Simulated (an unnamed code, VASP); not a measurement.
# One calculation of NiGe, two programs

The input POSCAR:

```
NiGe
1.0
   -1.4835573452     -1.4835573452     -3.4858559201
   -1.4835573452     -3.4858559201     -1.4835573452
   -3.4858559201     -1.4835573452     -1.4835573452
Ni Ge
1 1
Direct
    0.0000000000      0.0000000000      0.0000000000
    0.5000000000      0.5000000000      0.5000000000
```

The input INCAR.step1:

```
SYSTEM = NiGe
  PREC = Accurate
  ENCUT = 520
  ISMEAR = 0
  SIGMA = 0.1
  LREAL = .False.
  LASPH = .True.
  NELM = 60
  NBANDS = 19
  GGA = PE
  ALGO = Normal
  EDIFF = 1E-4
  LWAVE = .True.
  LCHARG = .False.
```

File INCAR.step2:

```
SYSTEM = NiGe
  PREC = Accurate
  ENCUT = 520
  EDIFF = 1E-7
  ISMEAR = 0
  SIGMA = 0.1
  LREAL = .False.
  LASPH = .True.
  NELM = 60
  ALGO = Normal
  ISIF = 2
  LWAVE = .False.
  LCHARG = .True.
  METAGGA = R2SCAN
  LMIXTAU = .True.
  LELF = .True.
  LVHAR = .True.
  NBANDS = 19
  ISTART = 1
```

File KPOINTS:

```
Automatic mesh
0
Gamma
  18 18 18
  0 0 0
```

Input for the unnamed code:

```yaml
crystal:
  lattice:
    - [1.4835573452, 1.4835573452, 3.4858559201]
    - [1.4835573452, 3.4858559201, 1.4835573452]
    - [3.4858559201, 1.4835573452, 1.4835573452]
  atoms:
    - { symbol: Ni, position: [0.0, 0.0, 0.0] }
    - { symbol: Ge, position: [0.5, 0.5, 0.5] }
basis:
  ecutwfc: 500
kpoints:
  mp_grid: { grid: [18, 18, 18] }
hamiltonian:
  xc: r2scan
scf:
  occupations: { method: gaussian, width: 0.1 }
  lower_state_search: "off"
output:
  forces: true
  stress: true
  eigenvalues: true
  write_density: true
  write_potential: true
  elf: true
  volumetric_format: npy
```

Alike in both runs: task single point; functional r2SCAN; k mesh 18 × 18 × 18; occupations gaussian, width 0.1 eV; no spin polarisation.

|  | VASP | unnamed code |
| --- | --- | --- |
| version | VASP 6.6.1 | unnamed code |
| potentials or method | VASP PAW PBE potentials, release 64 (Ni, Ge_d) | scalar-relativistic, plane waves, PAW |
| plane-wave cutoff (eV) | 520 | 500 |
| valence electrons in the cell | 24 | 32 |

|  | VASP | unnamed code | unnamed code less VASP |
| --- | --- | --- | --- |
| gap on the k mesh at the Fermi level (eV) | none | none | - |
| pressure (GPa) | 0.0 | 0.0 | -0.01 |

VASP's potentials were made for PBE, not for r2SCAN. A gap of «none» marks a metal or a gap that the smearing closes. With one functional, cell and mesh, what is left measures potentials, basis and numerics. VASP's potentials hold 24 valence electrons a cell and the unnamed code's 32, so a difference there can come from the potentials and not from the codes.

How long it took:

|  | unnamed code | VASP |
| --- | --- | --- |
| wall time | 77 s | not given |
| run on | 1 thread | 1 core |
| processor | Intel Xeon Platinum 8259CL (Skylake/Cascade Lake) | Intel Xeon 6975P-C (Granite Rapids) |
| launch command | `dft run input.yaml --threads 1 --pin off --max-ram 2560MiB --backend cpu --events-out ev --progress --plain --runs-dir out` | `mpirun -np 1 vasp_std > vasp.out` |

Each run was timed once on a shared host, so it is rough. A time includes anything else that the run computed. The unnamed code was a development build.
